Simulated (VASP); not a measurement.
# K (R-3) in VASP: single point with PBE

Aim: the single point of K with PBE.

Everything below comes from runs of VASP 6.6.1. Logs are shortened: lines on timing, memory, paths and dates and some standing lists are left out, and cuts for length are marked.

## Step 1: The cell of the first run

Symmetry: R-3, No. 148, trigonal system. Conventional cell: a = 18.898 Å, b = 18.898 Å, c = 4.677 Å, α = 90.00°, β = 90.00°, γ = 120.00°.

## Step 2: Single point, PBE

Contents of INCAR:

```
SYSTEM = K
PREC     = Accurate       ! precision mode
ENCUT    = 520            ! plane-wave cutoff, eV
EDIFF    = 1E-7           ! SCF threshold, eV
ISMEAR   = 0              ! smearing method
SIGMA    = 0.1            ! smearing width, eV
LREAL    = .False.        ! projectors in reciprocal space
LASPH    = .True.         ! aspherical terms in the spheres
NELM     = 100            ! most SCF steps
ALGO     = Fast           ! electronic algorithm
ISIF     = 2              ! what is computed and relaxed
LWAVE    = .False.        ! write WAVECAR
LCHARG   = .False.        ! write CHGCAR
GGA      = PE             ! functional
NBANDS   = 36             ! bands
KPAR     = 4
```

Contents of KPOINTS:

```
regular mesh
0
Gamma
  9 9 9
  0 0 0
```

Contents of POSCAR:

```
K
1.0
    9.4487579463      5.4552429438      1.5590200528
   -9.4487579463      5.4552429438      1.5590200528
    0.0000000000    -10.9104858875      1.5590200530
K
6
Direct
    0.4208740228      0.2704418023      0.0055055375
    0.0055055375      0.4208740228      0.2704418023
    0.2704418023      0.0055055375      0.4208740228
    0.5791259772      0.7295581977      0.9944944625
    0.9944944625      0.5791259772      0.7295581977
    0.7295581977      0.9944944625      0.5791259772
```

Potentials or basis: VASP PAW PBE potentials, release 64 (K_sv).

Started as:

```
> cat potpaw_PBE.64/K_sv/POTCAR > POTCAR
> mpirun -np 4 vasp_std > vasp.out
```

OUTCAR:

```text
SYSTEM = K
   PREC = Accurate
   ENCUT = 520
   EDIFF = 1E-7
   ISMEAR = 0
   LREAL = .False.
   LASPH = .True.
   NELM = 100
   ISIF = 2
   GGA = PE

 ion  position               nearest neighbor table
   1  0.421  0.270  0.006-
   2  0.006  0.421  0.270-
   3  0.270  0.006  0.421-
   4  0.579  0.730  0.994-
   5  0.994  0.579  0.730-
   6  0.730  0.994  0.579-

  LATTYP: Found a trigonal (rhomboedric) cell.
 ALAT       =    11.0213087167
 COS(alpha) =    -0.4699856926

  Lattice vectors:

 A1 = (   9.4487579463,   5.4552429438,   1.5590200528)
 A2 = (  -9.4487579463,   5.4552429438,   1.5590200528)
 A3 = (   0.0000000000, -10.9104858875,   1.5590200530)

Analysis of symmetry for initial positions (statically):
=====================================================================
 Subroutine PRICEL returns:
 Original cell was already a primitive cell.

 Routine SETGRP: Setting up the symmetry group for a
 trigonal (rhombohedral) supercell.

 Subroutine GETGRP returns: Found  6 space group operations
 (whereof  6 operations were pure point group operations)
 out of a pool of 12 trial point group operations.

The static configuration has the point symmetry S_6 .

Analysis of symmetry for dynamics (positions and initial velocities):
=====================================================================
 Subroutine PRICEL returns:
 Original cell was already a primitive cell.

 Routine SETGRP: Setting up the symmetry group for a
 trigonal (rhombohedral) supercell.

 Subroutine GETGRP returns: Found  6 space group operations
 (whereof  6 operations were pure point group operations)
 out of a pool of 12 trial point group operations.

The dynamic configuration has the point symmetry S_6 .

 Subroutine INISYM returns: Found  6 space group operations
 (whereof  6 operations are pure point group operations),
 and found     1 'primitive' translations

----------------------------------------------------------------------------------------

                                     Primitive cell

  volume of cell :     482.1607

  direct lattice vectors                    reciprocal lattice vectors
     9.448757946  5.455242944  1.559020053     0.052917008  0.030551649  0.213809523
    -9.448757946  5.455242944  1.559020053    -0.052917008  0.030551649  0.213809523
     0.000000000-10.910485888  1.559020053     0.000000000 -0.061103298  0.213809523

  length of vectors
    11.021308717 11.021308717 11.021308717     0.222369344  0.222369344  0.222369344

  position of ions in fractional coordinates (direct lattice)
     0.420874023  0.270441802  0.005505537
     0.005505537  0.420874023  0.270441802
     0.270441802  0.005505537  0.420874023
     0.579125977  0.729558198  0.994494463
     0.994494463  0.579125977  0.729558198
     0.729558198  0.994494463  0.579125977

  ion indices of the primitive-cell ions
   primitive index   ion index
                 1           1
                 2           2
                 3           3
                 4           4
                 5           5
                 6           6

----------------------------------------------------------------------------------------

 KPOINTS: regular mesh

Automatic generation of k-mesh.
 Grid dimensions read from file:
 generate k-points for:    9    9    9

 Generating k-lattice:

  Cartesian coordinates                     Fractional coordinates (reciprocal lattice)
     0.005879668  0.003394628  0.023756614     0.111111111 -0.000000000  0.000000000
    -0.005879668  0.003394628  0.023756614    -0.000000000  0.111111111  0.000000000
     0.000000000 -0.006789255  0.023756614    -0.000000000 -0.000000000  0.111111111

  Length of vectors
     0.024707705  0.024707705  0.024707705

  Shift w.r.t. Gamma in fractional coordinates (k-lattice)
     0.000000000  0.000000000  0.000000000

 Subroutine IBZKPT returns following result:
 ===========================================

 Found    125 irreducible k-points:

 Following reciprocal coordinates:
            Coordinates               Weight
  0.000000  0.000000  0.000000      1.000000
  0.111111 -0.000000 -0.000000      6.000000
  0.222222  0.000000 -0.000000      6.000000
  0.333333 -0.000000 -0.000000      6.000000
  0.444444  0.000000 -0.000000      6.000000
  0.111111  0.111111 -0.000000      6.000000
[... 16 lines left out ...]
  0.444444  0.222222 -0.000000      6.000000
 -0.444444  0.000000 -0.222222      6.000000
 [... further k-points ...]
   k-points           NKPTS =    125   k-points in BZ     NKDIM =    125   number of bands    NBANDS=     36
   number of dos      NEDOS =    301   number of ions     NIONS =      6
   total plane-waves  NPLWV = 592704
   dimension x,y,z NGX =    84 NGY =   84 NGZ =   84
   dimension x,y,z NGXF=   168 NGYF=  168 NGZF=  168
   ions per type =               6
   NGX,Y,Z   is equivalent  to a cutoff of  12.67, 12.67, 12.67 a.u.
   NGXF,Y,Z  is equivalent  to a cutoff of  25.34, 25.34, 25.34 a.u.
 SYSTEM =  K
   PREC   = accura    normal or accurate (medium, high low for compatibility)
   ISTART =      0    job   : 0-new  1-cont  2-samecut
   ICHARG =      2    charge: 1-file 2-atom 10-const
   ISPIN  =      1    spin polarized calculation?
   LNONCOLLINEAR =      F non collinear calculations
   LSORBIT =      F    spin-orbit coupling
   LASPH  =      T    aspherical Exc in radial PAW
   ENCUT  =  520.0 eV  38.22 Ry    6.18 a.u.  20.49 20.49 20.49*2*pi/ulx,y,z
   NELM   =    100;   NELMIN=  2; NELMDL= -5     # of ELM steps
   EDIFF  = 0.1E-06   stopping-criterion for ELM
   LREAL  =      F    real-space projection
   EDIFFG = 0.1E-05   stopping-criterion for IOM
   NSW    =      0    number of steps for IOM
   IBRION =     -1    ionic relax: 0-MD 1-quasi-New 2-CG
   NFREE  =      0    steps in history (QN), initial steepest desc. (CG)
   ISIF   =      2    stress and relaxation
   ISYM   =      2    0-nonsym 1-usesym 2-fastsym
   POTIM  = 0.5000    time-step for ionic-motion
   TEBEG  =    0.0;   TEEND  =   0.0 temperature during run
   PSTRESS=    0.0 pullay stress
   NELECT =      54.0000    total number of electrons
   NUPDOWN=      -1.0000    fix difference up-down
   EMIN   =  10.00;   EMAX   =-10.00  energy-range for DOS
   EFERMI =   0.00;   METHOD = LEGACY
   ISMEAR =     0;   SIGMA  =   0.10  broadening in eV -4-tet -1-fermi 0-gaus
   EFERMI_NEDOS =   21; number of points for ismear=-14 and -15
   IALGO  =     68    algorithm
   IMIX   =      4    mixing-type and parameters
     AMIX     =   0.40;   BMIX     =  1.00
     AMIX_MAG =   1.60;   BMIX_MAG =  1.00
  volume/ion in A,a.u.               =      80.36       542.30
  Fermi-wavevector in a.u.,A,eV,Ry     =   0.789118  1.491218  8.472454  0.622708
  Thomas-Fermi vector in A             =   1.894196
   LORBIT       =      0    0 simple, 1 ext, 2 COOP (PROOUT), +10 PAW based schemes
   GGA     = PE    functional components
   LHFCALC =     F    Hartree Fock is set to
   AEXX    =    0.0000 exact exchange contribution
   IVDW    =     0    specifies the selected vdW correction
   LEPSILON=     F    determine dielectric tensor
   LRPA    =     F    only Hartree local field effects (RPA)
 non-spin polarized calculation
 RMM-DIIS sequential band-by-band and
 Gauss-broadening in eV      SIGMA  =   0.10
  energy-cutoff  :      520.00
  volume of cell :      482.16
 maximum number of plane-waves:     13015
 NGX is ok and might be reduce to    84
   NGX = 41   NGY = 41   NGZ = 41

 number of electron      54.0000002 magnetization

 Free energy of the ion-electron system (eV)
  ---------------------------------------------------
  ext. energy  EPLUGINS =         0.00000000
  ---------------------------------------------------
  free energy    TOTEN  =        -6.02386753 eV

  energy without entropy =       -6.00226110  energy(sigma->0) =       -6.01306431

 E-fermi :  -0.2881     XC(G=0):  -5.3993

 val. band max:       -0.2912034280   @ k =  -0.3333   0.1111   0.0000
 cond. band min:      -0.2803137603   @ k =  -0.2222  -0.4444   0.1111
 fundamental gap:      0.0108896677
 Fermi energy:        -0.2880553155

 k-point     1 :       0.0000    0.0000    0.0000
  band No.  band energies     occupation
      1     -32.4962      2.00000
      2     -32.4928      2.00000
      3     -32.4928      2.00000
      4     -32.4920      2.00000
      5     -32.4920      2.00000
      6     -32.4920      2.00000
[... 28 lines left out ...]
     35       2.0521      0.00000
     36       2.2092      0.00000

 k-point     2 :       0.1111   -0.0000   -0.0000
  band No.  band energies     occupation
      1     -32.4959      2.00000
      2     -32.4928      2.00000
      3     -32.4926      2.00000
      4     -32.4921      2.00000
      5     -32.4918      2.00000
      6     -32.4917      2.00000
[... 28 lines left out ...]
     35       2.1618      0.00000
     36       2.2805      0.00000

 k-point     3 :       0.2222    0.0000   -0.0000
  band No.  band energies     occupation
      1     -32.4951      2.00000
      2     -32.4926      2.00000
      3     -32.4922      2.00000
      4     -32.4921      2.00000
      5     -32.4914      2.00000
      6     -32.4912      2.00000
[... 28 lines left out ...]
     35       2.0100      0.00000
     36       2.1627      0.00000
[... 742 lines left out ...]
 k-point    23 :       0.4444    0.2222   -0.0000
  band No.  band energies     occupation
      1     -32.4936      2.00000
      2     -32.4927      2.00000
      3     -32.4924      2.00000
      4     -32.4917      2.00000
      5     -32.4911      2.00000
      6     -32.4905      2.00000
[... 28 lines left out ...]
     35       1.7501      0.00000
     36       1.9314      0.00000

 k-point    24 :      -0.4444    0.0000   -0.2222
  band No.  band energies     occupation
      1     -32.4935      2.00000
      2     -32.4929      2.00000
      3     -32.4923      2.00000
      4     -32.4917      2.00000
      5     -32.4912      2.00000
      6     -32.4904      2.00000
[... 28 lines left out ...]
     35       1.6618      0.00000
     36       1.8053      0.00000

 [... further k-points ...]

------------------------ aborting loop because EDIFF is reached ----------------------------------------

  FORCE on cell =-STRESS in cart. coord.  units (eV):
  Direction    XX          YY          ZZ          XY          YZ          ZX
  --------------------------------------------------------------------------------------
  -------------------------------------------------------------------------------------
  Total       -0.0298493     -0.0298493     -0.0317099      0.0000000     -0.0000000     -0.0000000
  in kB       -0.0991865     -0.0991865     -0.1053694      0.0000000     -0.0000000     -0.0000000
  external PRESSURE =      -0.1012474 kB  Pullay stress =       0.0000000 kB

 VOLUME and BASIS-vectors are now :
 -----------------------------------------------------------------------------
  energy-cutoff  :      520.00
  volume of cell :      482.16
      direct lattice vectors                 reciprocal lattice vectors
     9.448757946  5.455242944  1.559020053     0.052917008  0.030551649  0.213809523
    -9.448757946  5.455242944  1.559020053    -0.052917008  0.030551649  0.213809523
     0.000000000-10.910485888  1.559020053     0.000000000 -0.061103298  0.213809523

 POSITION                                       TOTAL-FORCE (eV/Angst)
 -----------------------------------------------------------------------------------
      1.42140      3.71123      1.08636        -0.000152      0.002010      0.001831
     -3.92472     -0.62465      1.08636        -0.001665     -0.001137      0.001831
      2.50332     -3.08658      1.08636         0.001817     -0.000873      0.001831
     -1.42140     -3.71123      3.59070         0.000152     -0.002010     -0.001831
      3.92472      0.62465      3.59070         0.001665      0.001137     -0.001831
     -2.50332      3.08658      3.59070        -0.001817      0.000873     -0.001831
 -----------------------------------------------------------------------------------
    total drift:                               -0.000000      0.000000      0.000000

  FREE ENERGIE OF THE ION-ELECTRON SYSTEM (eV)
  ---------------------------------------------------
  free  energy   TOTEN  =        -6.0238675300 eV

  energy  without entropy=       -6.0022610997  energy(sigma->0) =       -6.01306431
```

Run time: 61 min. Hardware: 4 MPI ranks of Intel Xeon Platinum 8259CL at 2.50GHz (Skylake/Cascade Lake), shared host; peak memory 2.1 GiB.

Results:

| Item | Value |
| --- | --- |
| Free energy | -6.0239 eV |
| Pressure | 0.0 GPa |
| Band gap on the k mesh | zero (bands 27 and 28 overlap by 1.14 eV) |

Forces on the atoms (eV/Å):
```
K    0.000  0.002  0.002
K   -0.002 -0.001  0.002
K    0.002 -0.001  0.002
K    0.000 -0.002 -0.002
K    0.002  0.001 -0.002
K   -0.002  0.001 -0.002
```

Levels at points of the mesh, in eV from the Fermi level:
```csv
k point,band 24,band 25,band 26,band 27,band 28,band 29,band 30,band 31
"(0.00, 0.00, 0.00)",-15.66,-2.08,-0.41,-0.37,-0.37,-0.28,-0.28,0.24
```
